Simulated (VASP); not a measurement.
# AlIn2Sb2As in VASP: notebook, part 2 of 2

VASP 6.6.1.

### 3 Single point, PBE

Contents of INCAR:

```
SYSTEM = AlIn2Sb2As
PREC = Accurate
ENCUT = 520
EDIFF = 1E-6
ISMEAR = 0
SIGMA = 0.1
LREAL = .FALSE.
LASPH = .TRUE.
NELM = 100
ALGO = Normal
ISIF = 2
LWAVE = .FALSE.
LCHARG = .FALSE.
GGA = PE
NBANDS = 31
```

Contents of KPOINTS:

```
Automatic mesh
0
G
  12 12 6
  0 0 0
```

Contents of POSCAR:

```
AlIn2Sb2As
1.0
    5.4245287454      0.0000000000      0.0000000000
   -2.7122643727      4.6977796971      0.0000000000
    0.0000000000      0.0000000000      5.9269878050
Al In Sb As
1 2 2 1
Direct
    0.0000000000      0.0000000000      0.0000000000
    0.3333333333      0.6666666667      0.5000000000
    0.6666666667      0.3333333333      0.5000000000
    0.3333333333      0.6666666667      0.0000000000
    0.6666666667      0.3333333333      0.0000000000
    0.0000000000      0.0000000000      0.5000000000
```

Potentials or basis: VASP PAW PBE potentials, release 64 (Al, In_d, Sb, As).

Command:

```sh
cat potpaw_PBE.64/Al/POTCAR potpaw_PBE.64/In_d/POTCAR potpaw_PBE.64/Sb/POTCAR potpaw_PBE.64/As/POTCAR > POTCAR
mpirun -np 1 vasp_std > vasp.out
```

OUTCAR:

```text
SYSTEM = AlIn2Sb2As
   PREC = Accurate
   ENCUT = 520
   EDIFF = 1E-6
   ISMEAR = 0
   LREAL = .FALSE.
   LASPH = .TRUE.
   NELM = 100
   ISIF = 2
   GGA = PE

 ion  position               nearest neighbor table
   1  0.000  0.000  0.000-   6 2.96   6 2.96   4 3.13   5 3.13   5 3.13   4 3.13   5 3.13   4 3.13

   2  0.333  0.667  0.500-   4 2.96   4 2.96   6 3.13   3 3.13   3 3.13   6 3.13   6 3.13   3 3.13

   3  0.667  0.333  0.500-   5 2.96   5 2.96   6 3.13   2 3.13   2 3.13   6 3.13   6 3.13   2 3.13

   4  0.333  0.667  0.000-   2 2.96   2 2.96   1 3.13   5 3.13   5 3.13   1 3.13   1 3.13   5 3.13

   5  0.667  0.333  0.000-   3 2.96   3 2.96   4 3.13   1 3.13   4 3.13   1 3.13   1 3.13   4 3.13

   6  0.000  0.000  0.500-   1 2.96   1 2.96   3 3.13   2 3.13   3 3.13   2 3.13   3 3.13   2 3.13

  LATTYP: Found a hexagonal cell.
 ALAT       =     5.4245287454
 C/A-ratio  =     1.0926272278

  Lattice vectors:

 A1 = (   5.4245287454,   0.0000000000,   0.0000000000)
 A2 = (  -2.7122643727,   4.6977796971,   0.0000000000)
 A3 = (   0.0000000000,   0.0000000000,   5.9269878050)

Analysis of symmetry for initial positions (statically):
=====================================================================
 Subroutine PRICEL returns:
 Original cell was already a primitive cell.

 Routine SETGRP: Setting up the symmetry group for a
 hexagonal supercell.

 Subroutine GETGRP returns: Found 24 space group operations
 (whereof 24 operations were pure point group operations)
 out of a pool of 24 trial point group operations.

The static configuration has the point symmetry D_6h.

Analysis of symmetry for dynamics (positions and initial velocities):
=====================================================================
 Subroutine PRICEL returns:
 Original cell was already a primitive cell.

 Routine SETGRP: Setting up the symmetry group for a
 hexagonal supercell.

 Subroutine GETGRP returns: Found 24 space group operations
 (whereof 24 operations were pure point group operations)
 out of a pool of 24 trial point group operations.

The dynamic configuration has the point symmetry D_6h.

 Subroutine INISYM returns: Found 24 space group operations
 (whereof 24 operations are pure point group operations),
 and found     1 'primitive' translations

----------------------------------------------------------------------------------------

                                     Primitive cell

  volume of cell :     151.0389

  direct lattice vectors                    reciprocal lattice vectors
     5.424528745  0.000000000  0.000000000     0.184347811  0.106433258  0.000000000
    -2.712264373  4.697779697  0.000000000     0.000000000  0.212866517  0.000000000
     0.000000000  0.000000000  5.926987805     0.000000000  0.000000000  0.168719767

  length of vectors
     5.424528745  5.424528745  5.926987805     0.212866517  0.212866517  0.168719767

  position of ions in fractional coordinates (direct lattice)
     0.000000000  0.000000000  0.000000000
     0.333333333  0.666666667  0.500000000
     0.666666667  0.333333333  0.500000000
     0.333333333  0.666666667  0.000000000
     0.666666667  0.333333333  0.000000000
     0.000000000  0.000000000  0.500000000

  ion indices of the primitive-cell ions
[... 37 lines left out ...]
  0.083333  0.000000  0.000000      6.000000
  0.166667  0.000000  0.000000      6.000000
  0.250000  0.000000  0.000000      6.000000
  0.333333  0.000000  0.000000      6.000000
  0.416667  0.000000  0.000000      6.000000
[... 16 lines left out ...]
  0.250000  0.000000  0.166667     12.000000
  0.333333  0.000000  0.166667     12.000000
 [... further k-points ...]
   k-points           NKPTS =     76   k-points in BZ     NKDIM =     76   number of bands    NBANDS=     31
   number of dos      NEDOS =    301   number of ions     NIONS =      6
   total plane-waves  NPLWV =  76800
   dimension x,y,z NGX =    40 NGY =   40 NGZ =   48
   dimension x,y,z NGXF=    80 NGYF=   80 NGZF=   96
   ions per type =               1   2   2   1
   NGX,Y,Z   is equivalent  to a cutoff of  12.26, 12.26, 13.46 a.u.
   NGXF,Y,Z  is equivalent  to a cutoff of  24.52, 24.52, 26.93 a.u.
 SYSTEM =  AlIn2Sb2As
   PREC   = accura    normal or accurate (medium, high low for compatibility)
   ISTART =      0    job   : 0-new  1-cont  2-samecut
   ICHARG =      2    charge: 1-file 2-atom 10-const
   ISPIN  =      1    spin polarized calculation?
   LNONCOLLINEAR =      F non collinear calculations
   LSORBIT =      F    spin-orbit coupling
   LASPH  =      T    aspherical Exc in radial PAW
   ENCUT  =  520.0 eV  38.22 Ry    6.18 a.u.  10.09 10.09 11.02*2*pi/ulx,y,z
   NELM   =    100;   NELMIN=  2; NELMDL= -5     # of ELM steps
   EDIFF  = 0.1E-05   stopping-criterion for ELM
   LREAL  =      F    real-space projection
   EDIFFG = 0.1E-04   stopping-criterion for IOM
   NSW    =      0    number of steps for IOM
   IBRION =     -1    ionic relax: 0-MD 1-quasi-New 2-CG
   NFREE  =      0    steps in history (QN), initial steepest desc. (CG)
   ISIF   =      2    stress and relaxation
   ISYM   =      2    0-nonsym 1-usesym 2-fastsym
   POTIM  = 0.5000    time-step for ionic-motion
   TEBEG  =    0.0;   TEEND  =   0.0 temperature during run
   PSTRESS=    0.0 pullay stress
   NELECT =      44.0000    total number of electrons
   NUPDOWN=      -1.0000    fix difference up-down
   EMIN   =  10.00;   EMAX   =-10.00  energy-range for DOS
   EFERMI =   0.00;   METHOD = LEGACY
   ISMEAR =     0;   SIGMA  =   0.10  broadening in eV -4-tet -1-fermi 0-gaus
   EFERMI_NEDOS =   21; number of points for ismear=-14 and -15
   IALGO  =     38    algorithm
   IMIX   =      4    mixing-type and parameters
     AMIX     =   0.40;   BMIX     =  1.00
     AMIX_MAG =   1.60;   BMIX_MAG =  1.00
  volume/ion in A,a.u.               =      25.17       169.88
  Fermi-wavevector in a.u.,A,eV,Ry     =   1.085249  2.050824 16.024478  1.177766
  Thomas-Fermi vector in A             =   2.221358
   LORBIT       =      0    0 simple, 1 ext, 2 COOP (PROOUT), +10 PAW based schemes
   GGA     = PE    functional components
   LHFCALC =     F    Hartree Fock is set to
   AEXX    =    0.0000 exact exchange contribution
   IVDW    =     0    specifies the selected vdW correction
   LEPSILON=     F    determine dielectric tensor
   LRPA    =     F    only Hartree local field effects (RPA)
 non-spin polarized calculation
 Gauss-broadening in eV      SIGMA  =   0.10
  energy-cutoff  :      520.00
  volume of cell :      151.04
 maximum number of plane-waves:      4102
   NGX = 21   NGY = 21   NGZ = 23

 number of electron      43.9999993 magnetization

 Free energy of the ion-electron system (eV)
  ---------------------------------------------------
  ext. energy  EPLUGINS =         0.00000000
  ---------------------------------------------------
  free energy    TOTEN  =       -21.21722268 eV

  energy without entropy =      -21.19737046  energy(sigma->0) =      -21.20729657

 E-fermi :   7.0131     XC(G=0):  -9.9694

 val. band max:        6.9965648263   @ k =   0.1667   0.0833   0.3333
 cond. band min:       7.0148127492   @ k =   0.2500   0.2500   0.0000
 fundamental gap:      0.0182479229
 Fermi energy:         7.0131388147

 k-point     1 :       0.0000    0.0000    0.0000
  band No.  band energies     occupation
      1      -7.8428      2.00000
      2      -7.7065      2.00000
      3      -7.7065      2.00000
      4      -7.6666      2.00000
      5      -7.6666      2.00000
      6      -7.5939      2.00000
[... 805 lines left out ...]
     30      11.7611      0.00000
     31      11.8004      0.00000

 [... further k-points ...]

------------------------ aborting loop because EDIFF is reached ----------------------------------------

  FORCE on cell =-STRESS in cart. coord.  units (eV):
  Direction    XX          YY          ZZ          XY          YZ          ZX
  --------------------------------------------------------------------------------------
  -------------------------------------------------------------------------------------
  Total       -0.0018461     -0.0018461     -0.0230586      0.0000000      0.0000000     -0.0000000
  in kB       -0.0195831     -0.0195831     -0.2445988      0.0000000      0.0000000     -0.0000000
  external PRESSURE =      -0.0945883 kB  Pullay stress =       0.0000000 kB

 VOLUME and BASIS-vectors are now :
 -----------------------------------------------------------------------------
  energy-cutoff  :      520.00
  volume of cell :      151.04
      direct lattice vectors                 reciprocal lattice vectors
     5.424528745  0.000000000  0.000000000     0.184347811  0.106433258  0.000000000
    -2.712264373  4.697779697  0.000000000     0.000000000  0.212866517  0.000000000
     0.000000000  0.000000000  5.926987805     0.000000000  0.000000000  0.168719767

 POSITION                                       TOTAL-FORCE (eV/Angst)
 -----------------------------------------------------------------------------------
      0.00000      0.00000      0.00000         0.000000      0.000000      0.000000
     -0.00000      3.13185      2.96349         0.000000     -0.000000     -0.000000
      2.71226      1.56593      2.96349        -0.000000      0.000000      0.000000
     -0.00000      3.13185      0.00000        -0.000000      0.000000      0.000000
      2.71226      1.56593      0.00000         0.000000     -0.000000      0.000000
      0.00000      0.00000      2.96349         0.000000      0.000000      0.000000
 -----------------------------------------------------------------------------------
    total drift:                               -0.000000      0.000000      0.000000

  FREE ENERGIE OF THE ION-ELECTRON SYSTEM (eV)
  ---------------------------------------------------
  free  energy   TOTEN  =       -21.2172226846 eV

  energy  without entropy=      -21.1973704618  energy(sigma->0) =      -21.20729657
```

It took 4 min on 1 thread of Intel Xeon 6975P-C (Granite Rapids), shared host; peak memory 0.51 GiB.

Results:

| Item | Value |
| --- | --- |
| Free energy | -21.2172 eV |
| Pressure | 0.0 GPa |
| Band gap on the k mesh | zero (bands 22 and 23 overlap by 2.65 eV) |

Caveat: spin-orbit coupling is left out, which moves the levels of the heavy elements.

The gap in the log of VASP goes by the Fermi energy; the results here count the filled bands.